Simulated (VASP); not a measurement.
# VICl3 in VASP: single point with PBE

Aim: the single point of VICl3 with PBE.

Everything below comes from runs of VASP 6.6.1. Logs are shortened: lines on timing, memory, paths and dates and some standing lists are left out, and cuts for length are marked.

## 1. The cell of the first run

The typed cell holds 10 atoms: a = 7.079 Å, b = 7.079 Å, c = 6.001 Å, α = 90.00°, β = 90.00°, γ = 120.00°.

## 2. Single point, PBE

Contents of INCAR:

```
  PREC = Accurate
  ENCUT = 500
  EDIFF = 1E-6
  ISMEAR = 0
  SIGMA = 0.0217
  LREAL = F
  LASPH = T
  NELM = 120
  ALGO = Normal
  ISIF = 2
  LWAVE = F
  LCHARG = T
  GGA = PE
  LELF = T
  LVHAR = T
  NBANDS = 52
  GGA_COMPAT = F
```

Contents of KPOINTS:

```
regular mesh
0
Gamma
  6 6 6
```

Contents of POSCAR:

```
VICl3
1.0
    7.0785080000      0.0000000000      0.0000000000
   -3.5392540000      6.1301720000      0.0000000000
    0.0000000000      0.0000000000      6.0006790000
V I Cl
2 2 6
Direct
    0.0000000000      0.0000000000      0.0000000000
    0.0000000000      0.0000000000      0.5000000000
    0.3333000000      0.6667000000      0.7500000000
    0.6666000000      0.3333000000      0.2500000000
    0.1666000000      0.3332000000      0.2500000000
    0.8334000000      0.1666000000      0.7500000000
    0.6668000000      0.8334000000      0.2500000000
    0.8334000000      0.6668000000      0.7500000000
    0.1666000000      0.8334000000      0.2500000000
    0.3332000000      0.1666000000      0.7500000000
```

Potentials or basis: VASP PAW PBE potentials, release 64 (V_sv, I, Cl).

On the command line:

```console
> cat potpaw_PBE.64/V_sv/POTCAR potpaw_PBE.64/I/POTCAR potpaw_PBE.64/Cl/POTCAR > POTCAR
> mpirun -np 1 vasp_std > vasp.out
```

OUTCAR:

```text
PREC = Accurate
   ENCUT = 500
   EDIFF = 1E-6
   ISMEAR = 0
   LREAL = F
   LASPH = T
   NELM = 120
   ISIF = 2
   GGA = PE

 ion  position               nearest neighbor table
   1  0.000  0.000  0.000-   7 2.53  10 2.53   9 2.53   6 2.53   5 2.53   8 2.53
   2  0.000  0.000  0.500-   7 2.53  10 2.53   9 2.53   6 2.53   5 2.53   8 2.53
   3  0.333  0.667  0.750-
   4  0.667  0.333  0.250-
   5  0.167  0.333  0.250-   1 2.53   2 2.53
   6  0.833  0.167  0.750-   1 2.53   2 2.53
   7  0.667  0.833  0.250-   1 2.53   2 2.53
   8  0.833  0.667  0.750-   1 2.53   2 2.53
   9  0.167  0.833  0.250-   1 2.53   2 2.53
  10  0.333  0.167  0.750-   1 2.53   2 2.53

  LATTYP: Found a hexagonal cell.
 ALAT       =     7.0785080000
 C/A-ratio  =     0.8477321775

  Lattice vectors:

 A1 = (   7.0785080000,   0.0000000000,   0.0000000000)
 A2 = (  -3.5392540000,   6.1301720000,   0.0000000000)
 A3 = (   0.0000000000,   0.0000000000,   6.0006790000)

Analysis of symmetry for initial positions (statically):
=====================================================================
 Subroutine PRICEL returns:
 Original cell was already a primitive cell.

 Routine SETGRP: Setting up the symmetry group for a
 hexagonal supercell.

 Subroutine GETGRP returns: Found  4 space group operations
 (whereof  2 operations were pure point group operations)
 out of a pool of 24 trial point group operations.

The static configuration has the point symmetry C_2 .
 The point group associated with its full space group is C_2v.

Analysis of symmetry for dynamics (positions and initial velocities):
=====================================================================
 Subroutine PRICEL returns:
 Original cell was already a primitive cell.

 Routine SETGRP: Setting up the symmetry group for a
 hexagonal supercell.

 Subroutine GETGRP returns: Found  4 space group operations
 (whereof  2 operations were pure point group operations)
 out of a pool of 24 trial point group operations.

The dynamic configuration has the point symmetry C_2 .
 The point group associated with its full space group is C_2v.

 Subroutine INISYM returns: Found  4 space group operations
 (whereof  2 operations are pure point group operations),
 and found     1 'primitive' translations

----------------------------------------------------------------------------------------

                                     Primitive cell

  volume of cell :     260.3843

  direct lattice vectors                    reciprocal lattice vectors
     7.078508000  0.000000000  0.000000000     0.141272709  0.081563780  0.000000000
    -3.539254000  6.130172000  0.000000000     0.000000000  0.163127560  0.000000000
     0.000000000  0.000000000  6.000679000     0.000000000  0.000000000  0.166647808

  length of vectors
     7.078508000  7.078511682  6.000679000     0.163127645  0.163127560  0.166647808

  position of ions in fractional coordinates (direct lattice)
     0.000000000  0.000000000  0.000000000
     0.000000000  0.000000000  0.500000000
     0.333300000  0.666700000  0.750000000
     0.666600000  0.333300000  0.250000000
     0.166600000  0.333200000  0.250000000
     0.833400000  0.166600000  0.750000000
     0.666800000  0.833400000  0.250000000
     0.833400000  0.666800000  0.750000000
     0.166600000  0.833400000  0.250000000
     0.333200000  0.166600000  0.750000000

  ion indices of the primitive-cell ions
   primitive index   ion index
                 1           1
                 2           2
                 3           3
                 4           4
                 5           5
                 6           6
                 7           7
                 8           8
                 9           9
                10          10

----------------------------------------------------------------------------------------

 KPOINTS: regular mesh

Automatic generation of k-mesh.
 Grid dimensions read from file:
 generate k-points for:    6    6    6

 Generating k-lattice:

  Cartesian coordinates                     Fractional coordinates (reciprocal lattice)
     0.023545451  0.013593963  0.000000000     0.166666667  0.000000000  0.000000000
     0.000000000  0.027187927  0.000000000     0.000000000  0.166666667  0.000000000
     0.000000000  0.000000000  0.027774635     0.000000000  0.000000000  0.166666667

  Length of vectors
     0.027187941  0.027187927  0.027774635

  Shift w.r.t. Gamma in fractional coordinates (k-lattice)
     0.000000000  0.000000000  0.000000000

 Subroutine IBZKPT returns following result:
 ===========================================

 Found     52 irreducible k-points:

 Following reciprocal coordinates:
            Coordinates               Weight
  0.000000  0.000000  0.000000      1.000000
  0.166667  0.000000  0.000000      4.000000
  0.000000  0.166667  0.000000      2.000000
  0.333333  0.000000  0.000000      4.000000
  0.000000  0.333333  0.000000      2.000000
  0.500000  0.000000  0.000000      2.000000
[... 16 lines left out ...]
  0.333333  0.166667  0.166667      8.000000
 -0.166667  0.500000  0.166667      8.000000
 [... further k-points ...]
   k-points           NKPTS =     52   k-points in BZ     NKDIM =     52   number of bands    NBANDS=     52
   number of dos      NEDOS =    301   number of ions     NIONS =     10
   total plane-waves  NPLWV = 139968
   dimension x,y,z NGX =    54 NGY =   54 NGZ =   48
   dimension x,y,z NGXF=   108 NGYF=  108 NGZF=   96
   ions per type =               2   2   6
   NGX,Y,Z   is equivalent  to a cutoff of  12.68, 12.68, 13.30 a.u.
   NGXF,Y,Z  is equivalent  to a cutoff of  25.36, 25.36, 26.60 a.u.
 SYSTEM =  unknown system
   PREC   = accura    normal or accurate (medium, high low for compatibility)
   ISTART =      0    job   : 0-new  1-cont  2-samecut
   ICHARG =      2    charge: 1-file 2-atom 10-const
   ISPIN  =      1    spin polarized calculation?
   LNONCOLLINEAR =      F non collinear calculations
   LSORBIT =      F    spin-orbit coupling
   LASPH  =      T    aspherical Exc in radial PAW
   ENCUT  =  500.0 eV  36.75 Ry    6.06 a.u.  12.91 12.91 10.94*2*pi/ulx,y,z
   NELM   =    120;   NELMIN=  2; NELMDL= -5     # of ELM steps
   EDIFF  = 0.1E-05   stopping-criterion for ELM
   LREAL  =      F    real-space projection
   EDIFFG = 0.1E-04   stopping-criterion for IOM
   NSW    =      0    number of steps for IOM
   IBRION =     -1    ionic relax: 0-MD 1-quasi-New 2-CG
   NFREE  =      0    steps in history (QN), initial steepest desc. (CG)
   ISIF   =      2    stress and relaxation
   ISYM   =      2    0-nonsym 1-usesym 2-fastsym
   POTIM  = 0.5000    time-step for ionic-motion
   TEBEG  =    0.0;   TEEND  =   0.0 temperature during run
   PSTRESS=    0.0 pullay stress
   NELECT =      82.0000    total number of electrons
   NUPDOWN=      -1.0000    fix difference up-down
   EMIN   =  10.00;   EMAX   =-10.00  energy-range for DOS
   EFERMI =   0.00;   METHOD = LEGACY
   ISMEAR =     0;   SIGMA  =   0.02  broadening in eV -4-tet -1-fermi 0-gaus
   EFERMI_NEDOS =   21; number of points for ismear=-14 and -15
   IALGO  =     38    algorithm
   IMIX   =      4    mixing-type and parameters
     AMIX     =   0.40;   BMIX     =  1.00
     AMIX_MAG =   1.60;   BMIX_MAG =  1.00
  volume/ion in A,a.u.               =      26.04       175.72
  Fermi-wavevector in a.u.,A,eV,Ry     =   1.113802  2.104780 16.878763  1.240554
  Thomas-Fermi vector in A             =   2.250390
   LORBIT       =      0    0 simple, 1 ext, 2 COOP (PROOUT), +10 PAW based schemes
   GGA     = PE    functional components
   LHFCALC =     F    Hartree Fock is set to
   AEXX    =    0.0000 exact exchange contribution
   IVDW    =     0    specifies the selected vdW correction
   LEPSILON=     F    determine dielectric tensor
   LRPA    =     F    only Hartree local field effects (RPA)
 non-spin polarized calculation
 Gauss-broadening in eV      SIGMA  =   0.02
  energy-cutoff  :      500.00
  volume of cell :      260.38
 maximum number of plane-waves:      6682
 NGX is ok and might be reduce to    54
   NGX = 25   NGY = 25   NGZ = 21

 number of electron      81.9999988 magnetization

 Free energy of the ion-electron system (eV)
  ---------------------------------------------------
  ext. energy  EPLUGINS =         0.00000000
  ---------------------------------------------------
  free energy    TOTEN  =       -37.27687115 eV

  energy without entropy =      -37.27071119  energy(sigma->0) =      -37.27379117

 E-fermi :   2.8993     XC(G=0):  -8.9736

 val. band max:        2.8944561613   @ k =  -0.1667   0.5000   0.5000
 cond. band min:       2.9035814230   @ k =   0.3333   0.3333   0.5000
 fundamental gap:      0.0091252617
 Fermi energy:         2.8992769927

 k-point     1 :       0.0000    0.0000    0.0000
  band No.  band energies     occupation
      1     -62.4916      2.00000
      2     -62.4773      2.00000
      3     -36.3309      2.00000
      4     -36.3309      2.00000
      5     -36.3132      2.00000
      6     -36.3132      2.00000
[... 44 lines left out ...]
     51       7.6733      0.00000
     52       8.6646      0.00000

 k-point     2 :       0.1667    0.0000    0.0000
  band No.  band energies     occupation
      1     -62.4916      2.00000
      2     -62.4773      2.00000
      3     -36.3309      2.00000
      4     -36.3309      2.00000
      5     -36.3132      2.00000
      6     -36.3132      2.00000
[... 44 lines left out ...]
     51       7.9233      0.00000
     52       8.9392      0.00000

 k-point     3 :       0.0000    0.1667    0.0000
  band No.  band energies     occupation
      1     -62.4916      2.00000
      2     -62.4773      2.00000
      3     -36.3309      2.00000
      4     -36.3309      2.00000
      5     -36.3132      2.00000
      6     -36.3132      2.00000
[... 44 lines left out ...]
     51       7.9233      0.00000
     52       8.9392      0.00000
[... 1046 lines left out ...]
 k-point    23 :       0.3333    0.1667    0.1667
  band No.  band energies     occupation
      1     -62.4906      2.00000
      2     -62.4782      2.00000
      3     -36.3297      2.00000
      4     -36.3297      2.00000
      5     -36.3144      2.00000
      6     -36.3144      2.00000
[... 44 lines left out ...]
     51       8.8013      0.00000
     52       9.2624      0.00000

 k-point    24 :      -0.1667    0.5000    0.1667
  band No.  band energies     occupation
      1     -62.4906      2.00000
      2     -62.4782      2.00000
      3     -36.3297      2.00000
      4     -36.3297      2.00000
      5     -36.3144      2.00000
      6     -36.3144      2.00000
[... 44 lines left out ...]
     51       8.8013      0.00000
     52       9.2624      0.00000

 [... further k-points ...]

------------------------ aborting loop because EDIFF is reached ----------------------------------------

  FORCE on cell =-STRESS in cart. coord.  units (eV):
  Direction    XX          YY          ZZ          XY          YZ          ZX
  --------------------------------------------------------------------------------------
  -------------------------------------------------------------------------------------
  Total       -7.9897079     -7.9920988    -12.2867207      0.0000000      0.0000000      0.0000000
  in kB      -49.1616783    -49.1763898    -75.6017391      0.0000000      0.0000000      0.0000000
  external PRESSURE =     -57.9799357 kB  Pullay stress =       0.0000000 kB

 VOLUME and BASIS-vectors are now :
 -----------------------------------------------------------------------------
  energy-cutoff  :      500.00
  volume of cell :      260.38
      direct lattice vectors                 reciprocal lattice vectors
     7.078508000  0.000000000  0.000000000     0.141272709  0.081563780  0.000000000
    -3.539254000  6.130172000  0.000000000     0.000000000  0.163127560  0.000000000
     0.000000000  0.000000000  6.000679000     0.000000000  0.000000000  0.166647808

 POSITION                                       TOTAL-FORCE (eV/Angst)
 -----------------------------------------------------------------------------------
      0.00000      0.00000      0.00000        -0.000310      0.000000     -0.000000
      0.00000      0.00000      3.00034        -0.000310      0.000000     -0.000000
     -0.00035      4.08699      4.50051         0.000602     -0.000385     -0.000000
      3.53890      2.04319      1.50017         0.000602      0.000385     -0.000000
      0.00000      2.04257      1.50017        -0.000088     -2.127658     -0.000000
      5.30959      1.02129      4.50051         1.842536     -1.063799     -0.000000
      1.77033      5.10889      1.50017         1.842536      1.063799      0.000000
      3.53925      4.08760      4.50051        -0.000088      2.127658      0.000000
     -1.77033      5.10889      1.50017        -1.842740      1.063815     -0.000000
      1.76892      1.02129      4.50051        -1.842740     -1.063815     -0.000000
 -----------------------------------------------------------------------------------
    total drift:                                0.000001     -0.000000      0.000000

  FREE ENERGIE OF THE ION-ELECTRON SYSTEM (eV)
  ---------------------------------------------------
  free  energy   TOTEN  =       -37.2768711509 eV

  energy  without entropy=      -37.2707111944  energy(sigma->0) =      -37.27379117
```

Wall time 36 min (1 thread of Intel Xeon 8259CL, shared host); peak memory 0.74 GiB.

Results:

| Quantity | Value |
| --- | --- |
| Free energy | -37.2769 eV |
| Pressure | -5.8 GPa |
| Largest force | 2.128 eV/Å |
| Band gap on the k mesh | zero (bands 41 and 42 overlap by 0.08 eV) |

Forces on the atoms (eV/Å):
```
V    0.000  0.000  0.000
V    0.000  0.000  0.000
I    0.001  0.000  0.000
I    0.001  0.000  0.000
Cl   0.000 -2.128  0.000
Cl   1.843 -1.064  0.000
Cl   1.843  1.064  0.000
Cl   0.000  2.128  0.000
Cl  -1.843  1.064  0.000
Cl  -1.843 -1.064  0.000
```

Caveat: the cell stands under tension; spin-orbit coupling is left out, which moves the levels of the heavy elements; the run has no spin polarisation; semilocal functionals often make such compounds metallic where correlation or magnetic order opens a gap, which also shifts bond lengths; forces of over 1 eV/Å act on the atoms, so gaps and moduli don't describe the material at rest.
